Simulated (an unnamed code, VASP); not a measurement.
# HfC: VASP beside the unnamed code

Contents of INCAR:

```
PREC = Accurate
ENCUT = 520
EDIFF = 1E-6
ISMEAR = 0
SIGMA = 0.15
LREAL = False
LASPH = True
NELM = 100
ALGO = Normal
ISIF = 2
LWAVE = False
LCHARG = True
GGA = PE
LELF = True
LVHAR = True
NBANDS = 14
```

The input KPOINTS:

```
regular mesh
0
Gamma
  18 18 18
```

Contents of POSCAR:

```
HfC
1.0
    0.0000000000      2.3250000000      2.3250000000
    2.3250000000      0.0000000000      2.3250000000
    2.3250000000      2.3250000000      0.0000000000
Hf C
1 1
Direct
    0.5000000000      0.5000000000      0.5000000000
   -0.0483870968     -0.0483870968     -0.0884722802
```

Input for the unnamed code:

```yaml
crystal:
  lattice:
    - [0.0, 2.325, 2.325]
    - [2.325, 0.0, 2.325]
    - [2.325, 2.325, 0.0]
  atoms:
    - { symbol: Hf, position: [0.5, 0.5, 0.5] }
    - { symbol: C, position: [-0.0483870968, -0.0483870968, -0.0884722802] }
basis:
  ecutwfc: 420
kpoints:
  mp_grid: { grid: [18, 18, 18] }
hamiltonian:
  xc: pbe
scf:
  occupations: { method: gaussian, width: 0.15 }
output:
  forces: true
  stress: true
  eigenvalues: true
```

Alike in both runs: task single point; functional PBE; k mesh 18 × 18 × 18; occupations gaussian, width 0.15 eV; no spin polarisation.

|  | VASP | unnamed code |
| --- | --- | --- |
| version | VASP 6.6.1 | unnamed code |
| potentials or method | VASP PAW PBE potentials, release 64 (Hf_pv, C) | scalar-relativistic, plane waves, PAW |
| plane-wave cutoff (eV) | 520 | 420 |
| valence electrons in the cell | 14 | 30 |

|  | VASP | unnamed code | unnamed code less VASP |
| --- | --- | --- | --- |
| gap on the k mesh at the Fermi level (eV) | 1.18 | 1.16 | -0.023 |
| least direct gap on the mesh (eV) | 1.39 | 1.35 | -0.034 |
| pressure (GPa) | 20.7 | 21.0 | +0.30 |
| traceless stress, the component that is largest in VASP (GPa) | -10.43 | -10.23 | +0.200 |
| rms of the force components (eV/Å) | 2.259 | 2.244 | -0.0145 |

Atom by atom the forces differ by 0.016 eV/Å (rms over components). VASP's potentials hold 14 valence electrons a cell and the unnamed code's 30, so a difference there can come from the potentials and not from the codes.

Neither program's run includes spin-orbit coupling.

How long it took:

- unnamed code: 75 s of wall time on 1 thread of an Arm Neoverse V1, started by `dft run input.yaml --threads 1 --pin off --max-ram 2560MiB --backend cpu --events-out ev --progress --plain --runs-dir out`.

Each time is that of a single run on a shared host, so it is rough. A time includes anything else that the run computed. The unnamed code was a development build. These times show the scale of the cost.
